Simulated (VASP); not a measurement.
# LiNbO3 (R-3c) in VASP: a series of runs, part 3 of 3

VASP 6.6.1.

## 5. Single point, PBE

This run uses another cell than the first one, of 9.40 Å³/atom.

Input file INCAR:

```
SYSTEM = LiNbO3
ALGO = Normal ; EDIFF = 1E-6
ENCUT = 520 ; GGA = PE
ISIF = 2 ; ISMEAR = 0
LASPH = .True. ; LCHARG = .False.
LREAL = .False. ; LWAVE = .False.
NBANDS = 45 ; NELM = 100
PREC = Accurate ; SIGMA = 0.05
```

Input file KPOINTS:

```
k-points
0
Gamma
  6 6 6
  0 0 0
```

Input file POSCAR:

```
LiNbO3
1.0
    2.4287000000      1.4022105988      4.5984740720
   -2.4287000000      1.4022105988      4.5984740720
    0.0000000000     -2.8044211975      4.5984740721
Li Nb O
2 2 6
Direct
    0.2500000000      0.2500000000      0.2500000000
    0.7500000000      0.7500000000      0.7500000000
    0.0000000000      0.0000000000      0.0000000000
    0.5000000000      0.5000000000      0.5000000000
    0.1303353734      0.3696646266      0.7500000000
    0.7500000000      0.1303353734      0.3696646266
    0.3696646266      0.7500000000      0.1303353734
    0.8696646266      0.6303353734      0.2500000000
    0.2500000000      0.8696646266      0.6303353734
    0.6303353734      0.2500000000      0.8696646266
```

Potentials or basis: VASP PAW PBE potentials, release 64 (Li_sv, Nb_sv, O).

Started as:

```sh
> cat potpaw_PBE.64/Li_sv/POTCAR potpaw_PBE.64/Nb_sv/POTCAR potpaw_PBE.64/O/POTCAR > POTCAR
> mpirun -np 1 vasp_std > vasp.out
```

OUTCAR:

```text
SYSTEM = LiNbO3
   EDIFF = 1E-6
   ENCUT = 520
   GGA = PE
   ISIF = 2
   ISMEAR = 0
   LASPH = .True.
   LREAL = .False.
   NELM = 100
   PREC = Accurate

 ion  position               nearest neighbor table
   1  0.250  0.250  0.250-   9 1.85  10 1.85   8 1.85
   2  0.750  0.750  0.750-   6 1.85   7 1.85   5 1.85
   3  0.000  0.000  0.000-   5 1.90   8 1.90   7 1.90  10 1.90   9 1.90   6 1.90
   4  0.500  0.500  0.500-   5 1.90   8 1.90   6 1.90   9 1.90   7 1.90  10 1.90
   5  0.130  0.370  0.750-   2 1.85   3 1.90   4 1.90
   6  0.750  0.130  0.370-   2 1.85   4 1.90   3 1.90
   7  0.370  0.750  0.130-   2 1.85   3 1.90   4 1.90
   8  0.870  0.630  0.250-   1 1.85   3 1.90   4 1.90
   9  0.250  0.870  0.630-   1 1.85   4 1.90   3 1.90
  10  0.630  0.250  0.870-   1 1.85   3 1.90   4 1.90

  LATTYP: Found a trigonal (rhomboedric) cell.
 ALAT       =     5.3861620886
 COS(alpha) =     0.5933517536

  Lattice vectors:

 A1 = (   2.4287000000,   1.4022105988,   4.5984740720)
 A2 = (  -2.4287000000,   1.4022105988,   4.5984740720)
 A3 = (   0.0000000000,  -2.8044211975,   4.5984740721)

Analysis of symmetry for initial positions (statically):
=====================================================================
 Subroutine PRICEL returns:
 Original cell was already a primitive cell.

 Routine SETGRP: Setting up the symmetry group for a
 trigonal (rhombohedral) supercell.

 Subroutine GETGRP returns: Found 12 space group operations
 (whereof  6 operations were pure point group operations)
 out of a pool of 12 trial point group operations.

The static configuration has the point symmetry S_6 .
 The point group associated with its full space group is D_3d.

Analysis of symmetry for dynamics (positions and initial velocities):
=====================================================================
 Subroutine PRICEL returns:
 Original cell was already a primitive cell.

 Routine SETGRP: Setting up the symmetry group for a
 trigonal (rhombohedral) supercell.

 Subroutine GETGRP returns: Found 12 space group operations
 (whereof  6 operations were pure point group operations)
 out of a pool of 12 trial point group operations.

The dynamic configuration has the point symmetry S_6 .
 The point group associated with its full space group is D_3d.

 Subroutine INISYM returns: Found 12 space group operations
 (whereof  6 operations are pure point group operations),
 and found     1 'primitive' translations

----------------------------------------------------------------------------------------

                                     Primitive cell

  volume of cell :      93.9620

  direct lattice vectors                    reciprocal lattice vectors
     2.428700000  1.402210599  4.598474072     0.205871454  0.118859939  0.072487814
    -2.428700000  1.402210599  4.598474072    -0.205871454  0.118859939  0.072487814
     0.000000000 -2.804421197  4.598474072     0.000000000 -0.237719879  0.072487814

  length of vectors
[... 56 lines left out ...]
  0.166667  0.000000 -0.000000      6.000000
  0.333333  0.000000 -0.000000      6.000000
  0.500000 -0.000000 -0.000000      3.000000
  0.166667  0.166667 -0.000000      6.000000
  0.333333  0.166667 -0.000000     12.000000
[... 16 lines left out ...]
  0.500000  0.500000  0.166667      6.000000
 -0.333333  0.500000  0.166667     12.000000
 [... further k-points ...]
   k-points           NKPTS =     32   k-points in BZ     NKDIM =     32   number of bands    NBANDS=     45
   number of dos      NEDOS =    301   number of ions     NIONS =     10
   total plane-waves  NPLWV =  64000
   dimension x,y,z NGX =    40 NGY =   40 NGZ =   40
   dimension x,y,z NGXF=    80 NGYF=   80 NGZF=   80
   ions per type =               2   2   6
   NGX,Y,Z   is equivalent  to a cutoff of  12.35, 12.35, 12.35 a.u.
   NGXF,Y,Z  is equivalent  to a cutoff of  24.69, 24.69, 24.69 a.u.
 SYSTEM =  LiNbO3
   PREC   = accura    normal or accurate (medium, high low for compatibility)
   ISTART =      0    job   : 0-new  1-cont  2-samecut
   ICHARG =      2    charge: 1-file 2-atom 10-const
   ISPIN  =      1    spin polarized calculation?
   LNONCOLLINEAR =      F non collinear calculations
   LSORBIT =      F    spin-orbit coupling
   LASPH  =      T    aspherical Exc in radial PAW
   ENCUT  =  520.0 eV  38.22 Ry    6.18 a.u.  10.01 10.01 10.01*2*pi/ulx,y,z
   NELM   =    100;   NELMIN=  2; NELMDL= -5     # of ELM steps
   EDIFF  = 0.1E-05   stopping-criterion for ELM
   LREAL  =      F    real-space projection
   EDIFFG = 0.1E-04   stopping-criterion for IOM
   NSW    =      0    number of steps for IOM
   IBRION =     -1    ionic relax: 0-MD 1-quasi-New 2-CG
   NFREE  =      0    steps in history (QN), initial steepest desc. (CG)
   ISIF   =      2    stress and relaxation
   ISYM   =      2    0-nonsym 1-usesym 2-fastsym
   POTIM  = 0.5000    time-step for ionic-motion
   TEBEG  =    0.0;   TEEND  =   0.0 temperature during run
   PSTRESS=    0.0 pullay stress
   NELECT =      68.0000    total number of electrons
   NUPDOWN=      -1.0000    fix difference up-down
   EMIN   =  10.00;   EMAX   =-10.00  energy-range for DOS
   EFERMI =   0.00;   METHOD = LEGACY
   ISMEAR =     0;   SIGMA  =   0.05  broadening in eV -4-tet -1-fermi 0-gaus
   EFERMI_NEDOS =   21; number of points for ismear=-14 and -15
   IALGO  =     38    algorithm
   IMIX   =      4    mixing-type and parameters
     AMIX     =   0.40;   BMIX     =  1.00
     AMIX_MAG =   1.60;   BMIX_MAG =  1.00
  volume/ion in A,a.u.               =       9.40        63.41
  Fermi-wavevector in a.u.,A,eV,Ry     =   1.469807  2.777533 29.393126  2.160334
  Thomas-Fermi vector in A             =   2.585140
   LORBIT       =      0    0 simple, 1 ext, 2 COOP (PROOUT), +10 PAW based schemes
   GGA     = PE    functional components
   LHFCALC =     F    Hartree Fock is set to
   AEXX    =    0.0000 exact exchange contribution
   IVDW    =     0    specifies the selected vdW correction
   LEPSILON=     F    determine dielectric tensor
   LRPA    =     F    only Hartree local field effects (RPA)
 non-spin polarized calculation
 Gauss-broadening in eV      SIGMA  =   0.05
  energy-cutoff  :      520.00
  volume of cell :       93.96
 maximum number of plane-waves:      2543
   NGX = 21   NGY = 21   NGZ = 21

 number of electron      68.0000000 magnetization

 Free energy of the ion-electron system (eV)
  ---------------------------------------------------
  ext. energy  EPLUGINS =         0.00000000
  ---------------------------------------------------
  free energy    TOTEN  =       -77.87538231 eV

  energy without entropy =      -77.87538231  energy(sigma->0) =      -77.87538231

 E-fermi :   5.2444     XC(G=0): -11.4134

 val. band max:        4.9535885937   @ k =  -0.1667   0.1667   0.0000
 cond. band min:       7.7806842053   @ k =   0.5000   0.5000  -0.0000
 fundamental gap:      2.8270956116
 Fermi energy:         5.2444404229

 k-point     1 :       0.0000    0.0000    0.0000
  band No.  band energies     occupation
      1     -48.9794      2.00000
      2     -48.9497      2.00000
      3     -37.6594      2.00000
      4     -37.6559      2.00000
      5     -25.5178      2.00000
      6     -25.4762      2.00000
[... 1141 lines left out ...]
     44      15.4779      0.00000
     45      16.1120      0.00000

 [... further k-points ...]

------------------------ aborting loop because EDIFF is reached ----------------------------------------

  FORCE on cell =-STRESS in cart. coord.  units (eV):
  Direction    XX          YY          ZZ          XY          YZ          ZX
  --------------------------------------------------------------------------------------
  -------------------------------------------------------------------------------------
  Total       26.7433276     26.7433276     18.1824686      0.0000000     -0.0000000     -0.0000000
  in kB      456.0095262    456.0095262    310.0354241      0.0000000     -0.0000000     -0.0000000
  external PRESSURE =     407.3514921 kB  Pullay stress =       0.0000000 kB

 VOLUME and BASIS-vectors are now :
 -----------------------------------------------------------------------------
  energy-cutoff  :      520.00
  volume of cell :       93.96
      direct lattice vectors                 reciprocal lattice vectors
     2.428700000  1.402210599  4.598474072     0.205871454  0.118859939  0.072487814
    -2.428700000  1.402210599  4.598474072    -0.205871454  0.118859939  0.072487814
     0.000000000 -2.804421197  4.598474072     0.000000000 -0.237719879  0.072487814

 POSITION                                       TOTAL-FORCE (eV/Angst)
 -----------------------------------------------------------------------------------
      0.00000      0.00000      3.44886         0.000000     -0.000000      0.000000
      0.00000      0.00000     10.34657        -0.000000     -0.000000      0.000000
      0.00000      0.00000      0.00000         0.000000     -0.000000      0.000000
      0.00000      0.00000      6.89771         0.000000     -0.000000      0.000000
     -0.58126     -1.40221      5.74809        -1.330158     -0.000000     -0.000000
      1.50498      0.19772      5.74809         0.665079     -1.151951      0.000000
     -0.92372      1.20449      5.74809         0.665079      1.151951     -0.000000
      0.58126      1.40221      8.04733         1.330158     -0.000000      0.000000
     -1.50498     -0.19772      8.04733        -0.665079      1.151951     -0.000000
      0.92372     -1.20449      8.04733        -0.665079     -1.151951      0.000000
 -----------------------------------------------------------------------------------
    total drift:                               -0.000000      0.000000     -0.000000

  FREE ENERGIE OF THE ION-ELECTRON SYSTEM (eV)
  ---------------------------------------------------
  free  energy   TOTEN  =       -77.8753823060 eV

  energy  without entropy=      -77.8753823060  energy(sigma->0) =      -77.87538231
```

Run time: 4.1 min. Hardware: 1 thread of Oxide Virtual Turin-like, shared host; peak memory 0.27 GiB.

What came out:

| Property | Result |
| --- | --- |
| Free energy | -77.8754 eV |
| Largest force | 1.330 eV/Å |
| Band gap on the k mesh | 2.83 eV (least direct gap 2.99 eV) |

Forces in eV/Å, atoms in the order of the input:
```
Li   0.000  0.000  0.000
Li   0.000  0.000  0.000
Nb   0.000  0.000  0.000
Nb   0.000  0.000  0.000
O   -1.330  0.000  0.000
O    0.665 -1.152  0.000
O    0.665  1.152  0.000
O    1.330  0.000  0.000
O   -0.665  1.152  0.000
O   -0.665 -1.152  0.000
```

Levels at points of the mesh, in eV from the valence-band top:
| k point | band 31 | band 32 | band 33 | band 34 | band 35 | band 36 | band 37 | band 38 |
| --- | --- | --- | --- | --- | --- | --- | --- | --- |
| (0.00, 0.00, 0.00) | -0.25 | -0.21 | -0.12 | -0.12 | 2.87 | 2.87 | 3.40 | 5.59 |
| (0.50, 0.00, 0.00) | -0.48 | -0.48 | -0.31 | -0.31 | 4.66 | 4.66 | 4.83 | 4.83 |
| (0.50, 0.50, 0.00) | -0.72 | -0.45 | -0.36 | -0.27 | 2.83 | 4.26 | 4.75 | 4.94 |
| (0.50, 0.50, 0.50) | -0.25 | -0.25 | -0.25 | -0.25 | 5.17 | 5.17 | 5.19 | 5.19 |

Caveat: the cutoff is under 1.25 times the usual one of these potentials, so pressure, stress and relaxed cells hold a basis-set (Pulay) error; forces of over 1 eV/Å act on the atoms, so gaps and moduli don't describe the material at rest.

## 6. Single point, PBE

This run uses another cell than the first one, of 9.54 Å³/atom.

Input file INCAR:

```
SYSTEM = LiNbO3
PREC = Accurate
ENCUT = 520
EDIFF = 1E-7
ISMEAR = 0
SIGMA = 0.05
LREAL = .FALSE.
LASPH = .TRUE.
NELM = 60
ALGO = Normal
ISIF = 2
LWAVE = .FALSE.
LCHARG = .FALSE.
GGA = PE
NBANDS = 45
```

Input file KPOINTS:

```
Automatic mesh
0
G
  6 6 6
  0 0 0
```

POSCAR, as its differences from that of step 5:

```diff
@@ -2,5 +2,5 @@
 1.0
-    2.4287000000      1.4022105988      4.5984740720
-   -2.4287000000      1.4022105988      4.5984740720
-    0.0000000000     -2.8044211975      4.5984740721
+    2.4896500000      1.4374000978      4.4452000000
+   -2.4896500000      1.4374000978      4.4452000000
+    0.0000000000     -2.8748001953      4.4452000000
 Li Nb O
```

Potentials or basis: VASP PAW PBE potentials, release 64 (Li_sv, Nb_sv, O).

Started as:

```sh
> cat potpaw_PBE.64/Li_sv/POTCAR potpaw_PBE.64/Nb_sv/POTCAR potpaw_PBE.64/O/POTCAR > POTCAR
> mpirun -np 1 vasp_std > vasp.out
```

Run time: 4.7 min. Hardware: 1 thread of Oxide Virtual Turin-like, shared host; peak memory 0.26 GiB.

Results (log left out):

| Property | Result |
| --- | --- |
| Free energy | -78.4481 eV |
| Largest force | 1.149 eV/Å |
| Band gap on the k mesh | 2.91 eV (least direct gap 3.01 eV) |

Forces in eV/Å, atoms in the order of the input:
```
Li   0.000  0.000  0.000
Li   0.000  0.000  0.000
Nb   0.000  0.000  0.000
Nb   0.000  0.000  0.000
O   -1.149  0.000  0.000
O    0.574 -0.995  0.000
O    0.574  0.995  0.000
O    1.149  0.000  0.000
O   -0.574  0.995  0.000
O   -0.574 -0.995  0.000
```

Levels at points of the mesh, in eV from the valence-band top:
| k point | band 32 | band 33 | band 34 | band 35 | band 36 | band 37 |
| --- | --- | --- | --- | --- | --- | --- |
| (0.00, 0.00, 0.00) | -0.21 | -0.21 | -0.06 | 2.96 | 2.96 | 3.23 |
| (0.50, 0.00, 0.00) | -0.37 | -0.28 | -0.28 | 4.76 | 4.76 | 4.87 |
| (0.50, 0.50, 0.00) | -0.39 | -0.31 | -0.30 | 2.91 | 4.24 | 4.69 |
| (0.50, 0.50, 0.50) | -0.35 | -0.35 | -0.35 | 4.89 | 4.89 | 5.21 |

Caveat: the cutoff is under 1.25 times the usual one of these potentials, so pressure, stress and relaxed cells hold a basis-set (Pulay) error; forces of over 1 eV/Å act on the atoms, so gaps and moduli don't describe the material at rest. Expect the measured gap to be larger: semilocal functionals such as PBE lack the derivative discontinuity.

## 7. The runs side by side

```tsv
cell	gap on the mesh (eV)	largest force (eV/Å)
a = 5.256 Å, angles 55.0°, 10 atoms	3.03	1.72
a = 5.321 Å, angles 54.3°, 10 atoms	2.93	1.52
a = 5.230 Å, angles 56.9°, 10 atoms	2.99	1.33
a = 5.386 Å, angles 53.6°, 10 atoms	2.83	1.33
a = 5.294 Å, angles 56.1°, 10 atoms	2.91	1.15
```

Alike in all rows: task single point; level PBE; potentials or basis VASP PAW PBE potentials, release 64 (Li_sv, Nb_sv, O); no spin polarisation; k mesh 6 × 6 × 6; cutoff (eV) 520; smearing gaussian 0.05 eV.

Caveats: the cutoff is under 1.25 times the usual one of these potentials, so pressure, stress and relaxed cells hold a basis-set (Pulay) error; forces of over 1 eV/Å act on the atoms, so gaps and moduli don't describe the material at rest.

Total energies depend on the potentials used, so only differences within one code and one set of settings carry meaning.
